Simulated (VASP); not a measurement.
GaSb4:

```
Ga Sb
1.0
    -3.28592    3.28592    3.28592
     3.28592   -3.28592    3.28592
     3.28592    3.28592   -3.28592
Ga Sb
1 4
Direct
  0.00000 0.00000 0.00000
  0.00000 0.00000 0.50000
  0.00000 0.50000 0.00000
  0.50000 0.00000 0.00000
  0.50000 0.50000 0.50000
```

The cell was generated, and may not be a known phase.

```yaml
Program: VASP 6.6.1
Task: relaxation of cell and atoms
Functional: PBE
Potentials_or_basis: VASP PAW PBE potentials, release 64 (Ga_d, Sb)
Cutoff: 600 eV
k_mesh: 8 × 8 × 8
Occupations: gaussian, width 0.1 eV
Spin: no spin polarisation
```

At the start: pressure 2.6 GPa; volume 28.38 Å³/atom.

**Question.** Where does the relaxation end?

**Answer.** Over 3 steps the energy falls by 10.5 meV/atom and the volume is 29.73 Å³/atom (+4.8 %); space group Im-3m (No. 229, to 0.1 Å) before and after.

Step by step:
```tsv
step	energy change (eV)	largest force (eV/Å)	pressure (GPa)	volume (Å³)
1	0.0000	0.0000	2.60	141.92
2	-0.0439	0.0000	-0.92	151.59
3	-0.0523	0.0000	0.01	148.67
```

Final structure:
```
Ga Sb
1.0
    -3.33724    3.33724    3.33724
     3.33724   -3.33724    3.33724
     3.33724    3.33724   -3.33724
Ga Sb
1 4
Direct
  0.00000 0.00000 0.00000
  0.00000 0.00000 0.50000
  0.00000 0.50000 0.00000
  0.50000 0.00000 0.00000
  0.50000 0.50000 0.50000
```

Caveat: the highest band is partly filled, so the run has too few bands.

The PBE cell relaxation behind this (5 atoms in its input) needed 3.2 min of wall time on one MPI rank of Intel Xeon Platinum 8259CL (Skylake/Cascade Lake). Command: `mpirun -np 1 vasp_std > vasp.out`. The host was shared with other jobs, which can slow a run.
